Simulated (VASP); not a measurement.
Input of a VASP 6.6.1 run:

Contents of INCAR:

```
SYSTEM = KI
PREC     = Accurate       ! precision mode
ENCUT    = 520            ! plane-wave cutoff, eV
EDIFF    = 1E-7           ! SCF threshold, eV
ISMEAR   = 1              ! smearing method
SIGMA    = 0.1            ! smearing width, eV
LREAL    = .False.        ! projectors in reciprocal space
LASPH    = .True.         ! aspherical terms in the spheres
NELM     = 80             ! most SCF steps
ALGO     = Normal         ! electronic algorithm
ISIF     = 2              ! what is computed and relaxed
LWAVE    = .False.        ! write WAVECAR
LCHARG   = .True.         ! write CHGCAR
GGA      = PE             ! functional
LELF     = .True.         ! ELF
LVHAR    = .True.       
NBANDS   = 15             ! bands
```

Contents of KPOINTS:

```
Automatic mesh
0
Gamma
  5 5 5
  0 0 0
```

POSCAR

```
KI
1.0
    0.0000000000      3.5327750000      3.5327750000
    3.5327750000      0.0000000000      3.5327750000
    3.5327750000      3.5327750000      0.0000000000
I K
1 1
Direct
    0.5035980000      0.5125060000      0.4859750000
    0.0069030000     -0.0011860000     -0.0006290000
```

Potentials or basis: VASP PAW PBE potentials, release 64 (I, K_sv).

The run is started by

```sh
$ cat potpaw_PBE.64/I/POTCAR potpaw_PBE.64/K_sv/POTCAR > POTCAR
$ mpirun -np 1 vasp_std > vasp.out
```

Problem. Estimate the band gap on the k mesh.

Solution. 3.96 eV.

Problem. Estimate the pressure.

Solution. 0.6 GPa.

Forces in eV/Å, atoms in the order of the input:
```
I   -0.001  0.065 -0.040
K    0.001 -0.065  0.040
```

Caveat: spin-orbit coupling is left out, which moves the levels of the heavy elements. PBE gaps usually lie below the measured ones, often by a third to a half.

Run time: the PBE single point behind this (2 atoms in its input) took 64 s on one MPI rank of Intel Xeon 6975P-C (Granite Rapids). The host was shared with other jobs.
